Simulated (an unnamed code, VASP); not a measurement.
One calculation of SiTe2, two programs

The input INCAR:

```
SYSTEM = SiTe2
PREC = Accurate
ENCUT = 500
EDIFF = 1E-7
ISMEAR = -1
SIGMA = 0.05
LREAL = .False.
LASPH = .True.
NELM = 120
ALGO = Normal
ISIF = 3
LWAVE = .False.
LCHARG = .False.
GGA = PE
IBRION = 2
NSW = 100
EDIFFG = -0.005
GGA_COMPAT = .False.
NELMIN = 4
```

File KPOINTS:

```
regular mesh
0
Gamma
  10 10 10
  0 0 0
```

Contents of POSCAR:

```
SiTe2
1.0
    0.0000000000      3.0136524151      3.0136524151
    3.0136524151      0.0000000000      3.0136524151
    3.0136524151      3.0136524151      0.0000000000
Si Te
1 2
Direct
    0.0000000000      0.0000000000      0.0000000000
    0.2500000000      0.2500000000      0.2500000000
    0.7500000000      0.7500000000      0.7500000000
```

Input for the unnamed code:

```yaml
crystal:
  lattice:
    - [0.0, 3.0136524151, 3.0136524151]
    - [3.0136524151, 0.0, 3.0136524151]
    - [3.0136524151, 3.0136524151, 0.0]
  atoms:
    - { symbol: Si, position: [0.0, 0.0, 0.0] }
    - { symbol: Te, position: [0.25, 0.25, 0.25] }
    - { symbol: Te, position: [0.75, 0.75, 0.75] }
kpoints:
  mp_grid: { grid: [10, 10, 10] }
scf:
  occupations: { method: fermi_dirac, width: 0.05 }
hamiltonian:
  xc: pbe
  pseudopotentials: { kind: paw }
output:
  forces: true
  stress: true
relax:
  f_tol: 0.005
  max_steps: 80
  cell: {}
```

Alike in both runs: task relaxation of cell and atoms; functional PBE; k mesh 10 × 10 × 10; occupations fermi-dirac, width 0.05 eV; no spin polarisation.

|  | VASP | unnamed code |
| --- | --- | --- |
| version | VASP 6.6.1 | unnamed code |
| potentials or method | VASP PAW PBE potentials, release 64 (Si, Te) | PAW with the unnamed code's default frozen-core files, scalar-relativistic |
| plane-wave cutoff (eV) | 500 | 420 |
| valence electrons in the cell | 16 | 36 |

|  | VASP | unnamed code | unnamed code less VASP |
| --- | --- | --- | --- |
| relaxed volume (Å³/atom) | 27.92 | 27.94 | +0.022 |
| relaxed length of the cell vector where the two differ most in proportion (Å) | 4.911 | 4.912 | +0.0013 |

VASP's potentials hold 16 valence electrons a cell and the unnamed code's 36, so a difference there can come from the potentials and not from the codes.

Neither program's run includes spin-orbit coupling. Noted on VASP's run: the volume moved by over 15 %.
